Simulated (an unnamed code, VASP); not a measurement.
## One calculation of Zr2N, two programs

File POSCAR:

```
Zr2N
1.0
    5.4170524551      0.0000000000      0.0000000000
    0.0000000000      5.4170524551      0.0000000000
    0.0000000000      0.0000000000      3.3004444790
Zr N
4 2
Direct
    0.2965720822      0.2965720822      0.0000000000
    0.7034279178      0.7034279178      0.0000000000
    0.7965720822      0.2034279178      0.5000000000
    0.2034279178      0.7965720822      0.5000000000
    0.0000000000      0.0000000000      0.0000000000
    0.5000000000      0.5000000000      0.5000000000
```

File INCAR.step1:

```
SYSTEM = Zr2N
ALGO = Normal
EDIFF = 1E-4
ENCUT = 520
GGA = PE
ISMEAR = 0
LASPH = .TRUE.
LCHARG = .FALSE.
LREAL = .FALSE.
LWAVE = .TRUE.
NBANDS = 38
NELM = 80
PREC = Accurate
SIGMA = 0.1
```

File INCAR.step2:

```
SYSTEM = Zr2N
ALGO = Normal
EDIFF = 1E-6
ENCUT = 520
ISIF = 2
ISMEAR = 0
ISTART = 1
LASPH = .TRUE.
LCHARG = .TRUE.
LELF = .TRUE.
LMIXTAU = .TRUE.
LREAL = .FALSE.
LVHAR = .TRUE.
LWAVE = .FALSE.
METAGGA = R2SCAN
NBANDS = 38
NELM = 80
PREC = Accurate
SIGMA = 0.1
```

The input KPOINTS:

```
k-points
0
G
  8 8 12
  0 0 0
```

Input for the unnamed code:

```yaml
crystal:
  lattice:
    - [5.4170524551, 0.0, 0.0]
    - [0.0, 5.4170524551, 0.0]
    - [0.0, 0.0, 3.300444479]
  atoms:
    - { symbol: Zr, position: [0.2965720822, 0.2965720822, 0.0] }
    - { symbol: Zr, position: [0.7034279178, 0.7034279178, 0.0] }
    - { symbol: Zr, position: [0.7965720822, 0.2034279178, 0.5] }
    - { symbol: Zr, position: [0.2034279178, 0.7965720822, 0.5] }
    - { symbol: "N", position: [0.0, 0.0, 0.0] }
    - { symbol: "N", position: [0.5, 0.5, 0.5] }
basis:
  ecutwfc: 500
kpoints:
  mp_grid: { grid: [8, 8, 12] }
hamiltonian:
  xc: r2scan
scf:
  occupations: { method: gaussian, width: 0.1 }
output:
  forces: true
  stress: true
  eigenvalues: true
```

Alike in both runs: task single point; functional r2SCAN; k mesh 8 × 8 × 12; occupations gaussian, width 0.1 eV; no spin polarisation.

|  | VASP | unnamed code |
| --- | --- | --- |
| version | VASP 6.6.1 | unnamed code |
| potentials or method | VASP PAW PBE potentials, release 64 (Zr_sv, N) | scalar-relativistic, plane waves, PAW |
| plane-wave cutoff (eV) | 520 | 500 |
| valence electrons in the cell | 58 | 58 |

```csv
,VASP,unnamed code,unnamed code less VASP
gap on the k mesh at the Fermi level (eV),none,none,-
pressure (GPa),0.1,0.0,-0.14
"traceless stress, the component that is largest in VASP (GPa)",0.26,0.24,-0.017
rms of the force components (eV/Å),0.004,0.001,-0.0028
```

VASP's potentials were made for PBE, not for r2SCAN. Atom by atom the forces differ by 0.003 eV/Å (rms over components). A gap of «none» marks a metal or a gap that the smearing closes. With one functional, cell and mesh, what is left measures potentials, basis and numerics.

Cost of the runs:

- unnamed code: 67 s of wall time on 1 thread of an AMD EPYC (Zen 3), started by `dft run input.yaml --threads 1 --pin off --max-ram 2560MiB --backend cpu --events-out ev --progress --plain --runs-dir out`.

Each run was timed once on a shared host, so it is rough. A time includes anything else that the run computed. The unnamed code was a development build.
